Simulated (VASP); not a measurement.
Here is a VASP 6.6.1 calculation.

INCAR

```
ALGO = Normal ; EDIFF = 1E-6
ENCUT = 520 ; GGA = PE
ISIF = 2 ; ISMEAR = 0
LASPH = T ; LCHARG = F
LREAL = Auto ; LWAVE = F
NBANDS = 32 ; NELM = 100
PREC = Accurate ; SIGMA = 0.1
```

The input KPOINTS:

```
k-points
0
Gamma
  4 4 3
```

Contents of POSCAR:

```
LiBe16
1.0
   -2.2900000000     -3.9663960000      0.0000000000
    3.4350000000     -1.9831980000      0.0000000000
    0.0000000000      0.0000000000      7.1768600000
Be Li
16 1
Direct
    0.7467271197      0.4665371482      0.0182613288
    0.4915963646      0.3029955385      0.2552588458
    0.7372580437      0.4140704280      0.5098476214
    0.5503384521      0.5853534368      0.7606281856
    0.4919714980     -0.0495511702      0.0033039519
    0.2450002704      0.8098540376      0.2527690383
    0.5076559623     -0.0868811780      0.4942877526
    0.1704448048      0.7775655321      0.7688572718
    0.2472602633      0.4795496369      0.0091733711
   -0.0056402395      0.3151472639      0.2587758435
    0.2369138686      0.4889344277      0.4958314639
   -0.0403335375      0.3771977290      0.7687793826
    0.0012258844      0.0019910554      0.0133777167
    0.7481261718      0.8089536924      0.2513199366
    0.0088362189     -0.0228489254      0.5009479076
    0.7651429026      0.9766393732      0.7527969056
    0.3528523401      0.1825586198      0.7270466471
```

Potentials or basis: VASP PAW PBE potentials, release 64 (Be, Li_sv).

Run with:

```bash
$ cat potpaw_PBE.64/Be/POTCAR potpaw_PBE.64/Li_sv/POTCAR > POTCAR
$ mpirun -np 1 vasp_std > vasp.out
```

(1) Estimate the band gap on the k mesh.

(2) Predict the largest force.

Results:

(1) zero (an odd number of electrons rules out a gap without spin polarisation).

(2) 0.506 eV/Å.

Caveat: the k points lie up to 0.40 Å⁻¹ apart, too coarse for converged energies and pressures of a metal.

Timing: the PBE single point behind this (17 atoms in its input) took 93 s (wall time) on one MPI rank of Intel Xeon 6975P-C (Granite Rapids). The host was shared with other jobs, which can slow a run.
